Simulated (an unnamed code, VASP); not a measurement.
**AlGa3N4: VASP beside the unnamed code**

```xyz
8
Lattice="4.4717 0.0000 0.0000 0.0000 4.4717 0.0000 0.0000 0.0000 4.4717" Properties=species:S:1:pos:R:3 pbc="T T T"
Al    0.0000    0.0000    0.0000
Ga    2.2358    2.2358    0.0000
Ga    2.2358    0.0000    2.2358
Ga    0.0000    2.2358    2.2358
N     3.3793    3.3793    1.0924
N     3.3793    1.0924    3.3793
N     1.0924    3.3793    3.3793
N     1.0924    1.0924    1.0924
```

Alike in both runs: task relaxation of cell and atoms; functional PBEsol; k mesh 6 × 6 × 6; occupations gaussian, width 0.02 eV; no spin polarisation.

|  | VASP | unnamed code |
| --- | --- | --- |
| version | VASP 6.6.1 | unnamed code |
| potentials or method | VASP PAW PBE potentials, release 64 (Al, Ga_d, N) | scalar-relativistic, plane waves, PAW |
| plane-wave cutoff (eV) | 600 | 420 |
| valence electrons in the cell | 62 | 62 |

```csv
,VASP,unnamed code,unnamed code less VASP
"gap on the k mesh at the Fermi level, each at its own relaxed structure (eV)",2.32,2.29,-0.031
relaxed volume (Å³/atom),11.13,11.15,+0.018
relaxed length of the cell vector where the two differ most in proportion (Å),4.465,4.468,+0.0024
```

VASP's potentials were made for PBE, not for PBEsol.

Cost of the runs:

|  | VASP | unnamed code |
| --- | --- | --- |
| wall time | not given | 12 s |
| run on | 1 core | 2 threads |
| processor | Intel Xeon Platinum 8259CL (Skylake/Cascade Lake) | Arm Neoverse V2 |
| launch command | `mpirun -np 1 vasp_std > vasp.out` | `dft run input.yaml --threads 2 --pin off --max-ram 6144MiB --backend cpu --events-out ev --progress --plain --runs-dir out` |

Each run was timed once on a host shared with other jobs, which can slow it. The unnamed code's time covers its whole relaxation, of 4 steps. The unnamed code was a development build.
